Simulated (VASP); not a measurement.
# B4Ru (Cmmm) in VASP: single point with PBE

Aim: the single point of B4Ru with PBE.

Everything below comes from runs of VASP 6.6.1. Logs are shortened: lines on timing, memory, paths and dates and some standing lists are left out, and cuts for length are marked.

## Step 1: The cell of the first run

The structure is orthorhombic, space group Cmmm (No. 65). The conventional cell has a = 5.410 Å, b = 6.488 Å, c = 2.465 Å, α = 90.00°, β = 90.00°, γ = 90.00°. B (site symmetry m2m) has 1 Ru at 1.51 Å within 2.0 Å. B (site symmetry 2mm) has 2 Ru at 1.70 Å and 7 B at 2.27 to 2.47 Å within 2.5 Å. Ru (site symmetry mmm) has 6 B at 1.51 to 1.70 Å within 2.0 Å.

The cell was generated, and may not be a known phase.

## Step 2: Single point, PBE

Input file INCAR:

```
  PREC = Accurate
  ENCUT = 500
  EDIFF = 1E-6
  ISMEAR = 0
  SIGMA = 0.1
  LREAL = False
  LASPH = True
  NELM = 120
  ALGO = Normal
  ISIF = 2
  LWAVE = False
  LCHARG = False
  GGA = PE
  NBANDS = 21
  GGA_COMPAT = False
```

Input file KPOINTS:

```
Automatic mesh
0
Gamma
  4 4 8
```

Input file POSCAR:

```
B4Ru
1.0
    2.7052210100     -3.2442200200      0.0000000000
    2.7052210100      3.2442200200      0.0000000000
    0.0000000000      0.0000000000      2.4650841000
B Ru
4 1
Direct
    0.7327440800      0.2672559200      0.5000000000
    0.2835574700      0.2835574700      0.0000000000
    0.7164425300      0.7164425300      0.0000000000
    0.2672559200      0.7327440800      0.5000000000
    0.5000000000      0.5000000000      0.5000000000
```

Potentials or basis: VASP PAW PBE potentials, release 64 (B, Ru_pv).

Launch:

```sh
$ cat potpaw_PBE.64/B/POTCAR potpaw_PBE.64/Ru_pv/POTCAR > POTCAR
$ mpirun -np 1 vasp_std > vasp.out
```

OUTCAR:

```text
PREC = Accurate
   ENCUT = 500
   EDIFF = 1E-6
   ISMEAR = 0
   LREAL = False
   LASPH = True
   NELM = 120
   ISIF = 2
   GGA = PE

 ion  position               nearest neighbor table
   1  0.733  0.267  0.500-   5 1.51
   2  0.284  0.284  0.000-   5 1.70   5 1.70
   3  0.716  0.716  0.000-   5 1.70   5 1.70
   4  0.267  0.733  0.500-   5 1.51
   5  0.500  0.500  0.500-   1 1.51   4 1.51   3 1.70   2 1.70   2 1.70   3 1.70

  LATTYP: Found a base centered orthorhombic cell.
 ALAT       =     5.4104420200
 B/A-ratio  =     1.1992439834
 C/A-ratio  =     0.4556160275

  Lattice vectors:

 A1 = (   2.7052210100,  -3.2442200200,   0.0000000000)
 A2 = (   2.7052210100,   3.2442200200,   0.0000000000)
 A3 = (   0.0000000000,   0.0000000000,   2.4650841000)

Analysis of symmetry for initial positions (statically):
=====================================================================
 Subroutine PRICEL returns:
 Original cell was already a primitive cell.

 Routine SETGRP: Setting up the symmetry group for a
 base centered orthorhombic supercell.

 Subroutine GETGRP returns: Found  8 space group operations
 (whereof  8 operations were pure point group operations)
 out of a pool of  8 trial point group operations.

The static configuration has the point symmetry D_2h.

Analysis of symmetry for dynamics (positions and initial velocities):
=====================================================================
 Subroutine PRICEL returns:
 Original cell was already a primitive cell.

 Routine SETGRP: Setting up the symmetry group for a
 base centered orthorhombic supercell.

 Subroutine GETGRP returns: Found  8 space group operations
 (whereof  8 operations were pure point group operations)
 out of a pool of  8 trial point group operations.

The dynamic configuration has the point symmetry D_2h.

 Subroutine INISYM returns: Found  8 space group operations
 (whereof  8 operations are pure point group operations),
 and found     1 'primitive' translations

----------------------------------------------------------------------------------------

                                     Primitive cell

  volume of cell :      43.2688
[... 91 lines left out ...]
   LSORBIT =      F    spin-orbit coupling
   LASPH  =      T    aspherical Exc in radial PAW
   ENCUT  =  500.0 eV  36.75 Ry    6.06 a.u.   7.70  7.70  4.49*2*pi/ulx,y,z
   NELM   =    120;   NELMIN=  2; NELMDL= -5     # of ELM steps
   EDIFF  = 0.1E-05   stopping-criterion for ELM
   LREAL  =      F    real-space projection
   EDIFFG = 0.1E-04   stopping-criterion for IOM
   NSW    =      0    number of steps for IOM
   IBRION =     -1    ionic relax: 0-MD 1-quasi-New 2-CG
   NFREE  =      0    steps in history (QN), initial steepest desc. (CG)
   ISIF   =      2    stress and relaxation
   ISYM   =      2    0-nonsym 1-usesym 2-fastsym
   POTIM  = 0.5000    time-step for ionic-motion
   TEBEG  =    0.0;   TEEND  =   0.0 temperature during run
   PSTRESS=    0.0 pullay stress
   NELECT =      26.0000    total number of electrons
   NUPDOWN=      -1.0000    fix difference up-down
   EMIN   =  10.00;   EMAX   =-10.00  energy-range for DOS
   EFERMI =   0.00;   METHOD = LEGACY
   ISMEAR =     0;   SIGMA  =   0.10  broadening in eV -4-tet -1-fermi 0-gaus
   EFERMI_NEDOS =   21; number of points for ismear=-14 and -15
   IALGO  =     38    algorithm
   IMIX   =      4    mixing-type and parameters
     AMIX     =   0.40;   BMIX     =  1.00
     AMIX_MAG =   1.60;   BMIX_MAG =  1.00
  volume/ion in A,a.u.               =       8.65        58.40
  Fermi-wavevector in a.u.,A,eV,Ry     =   1.381469  2.610597 25.966113  1.908455
  Thomas-Fermi vector in A             =   2.506250
   LORBIT       =      0    0 simple, 1 ext, 2 COOP (PROOUT), +10 PAW based schemes
   GGA     = PE    functional components
   LHFCALC =     F    Hartree Fock is set to
   AEXX    =    0.0000 exact exchange contribution
   IVDW    =     0    specifies the selected vdW correction
   LEPSILON=     F    determine dielectric tensor
   LRPA    =     F    only Hartree local field effects (RPA)
 non-spin polarized calculation
 Gauss-broadening in eV      SIGMA  =   0.10
  energy-cutoff  :      500.00
  volume of cell :       43.27
 maximum number of plane-waves:      1114
 NGX is ok and might be reduce to    32

 number of electron      26.0000001 magnetization

 Free energy of the ion-electron system (eV)
  ---------------------------------------------------
  ext. energy  EPLUGINS =         0.00000000
  ---------------------------------------------------
  free energy    TOTEN  =        -9.71659955 eV

  energy without entropy =       -9.70674531  energy(sigma->0) =       -9.71167243

 E-fermi :   9.2230     XC(G=0): -12.1655

 val. band max:        9.2190909940   @ k =   0.5000   0.5000   0.5000
 cond. band min:       9.2753564237   @ k =   0.5000   0.0000   0.2500
 fundamental gap:      0.0562654297
 Fermi energy:         9.2229979594

 k-point     1 :       0.0000    0.0000    0.0000
  band No.  band energies     occupation
      1     -38.1701      2.00000
      2     -36.8755      2.00000
      3     -36.3414      2.00000
      4      -5.0241      2.00000
      5      -3.5792      2.00000
      6      -1.9201      2.00000
[... 565 lines left out ...]
     20      14.2046      0.00000
     21      14.9360      0.00000

 [... further k-points ...]

------------------------ aborting loop because EDIFF is reached ----------------------------------------

  FORCE on cell =-STRESS in cart. coord.  units (eV):
  Direction    XX          YY          ZZ          XY          YZ          ZX
  --------------------------------------------------------------------------------------
  -------------------------------------------------------------------------------------
  Total       36.9780566     68.4319658     51.6852916      0.0000000      0.0000000      0.0000000
  in kB     1369.2409452   2533.9311486   1913.8273892      0.0000000      0.0000000      0.0000000
  external PRESSURE =    1938.9998277 kB  Pullay stress =       0.0000000 kB

 VOLUME and BASIS-vectors are now :
 -----------------------------------------------------------------------------
  energy-cutoff  :      500.00
  volume of cell :       43.27
      direct lattice vectors                 reciprocal lattice vectors
     2.705221010 -3.244220020  0.000000000     0.184827782 -0.154120250  0.000000000
     2.705221010  3.244220020  0.000000000     0.184827782  0.154120250  0.000000000
     0.000000000  0.000000000  2.465084100     0.000000000  0.000000000  0.405665673

 POSITION                                       TOTAL-FORCE (eV/Angst)
 -----------------------------------------------------------------------------------
      2.70522     -1.51015      1.23254         0.000000    -23.961859      0.000000
      1.53417      0.00000      0.00000       -18.289057      0.000000      0.000000
      3.87627      0.00000      0.00000        18.289057      0.000000      0.000000
      2.70522      1.51015      1.23254         0.000000     23.961859      0.000000
      2.70522      0.00000      1.23254         0.000000      0.000000      0.000000
 -----------------------------------------------------------------------------------
    total drift:                               -0.000000     -0.000000     -0.000000

  FREE ENERGIE OF THE ION-ELECTRON SYSTEM (eV)
  ---------------------------------------------------
  free  energy   TOTEN  =        -9.7165995529 eV

  energy  without entropy=       -9.7067453139  energy(sigma->0) =       -9.71167243
```

Run time: 21 s. Hardware: 1 thread of Intel Xeon (Emerald Rapids), shared host; peak memory 0.16 GiB.

What came out:

- Free energy: -9.7166 eV
- Pressure: 193.9 GPa
- Largest force: 23.962 eV/Å
- Band gap on the k mesh: zero (bands 13 and 14 overlap by 2.61 eV)

Forces in eV/Å, atoms in the order of the input:
```
B     0.000 -23.962   0.000
B   -18.289   0.000   0.000
B    18.289   0.000   0.000
B     0.000  23.962   0.000
Ru    0.000   0.000   0.000
```

Caveat: the k points lie up to 0.38 Å⁻¹ apart, too coarse for converged energies and pressures of a metal; atoms lie so close that the PAW spheres overlap strongly, which falsifies energies and pressures; forces of over 1 eV/Å act on the atoms, so gaps and moduli don't describe the material at rest.

The gap in the log of VASP goes by the Fermi energy; the results here count the filled bands.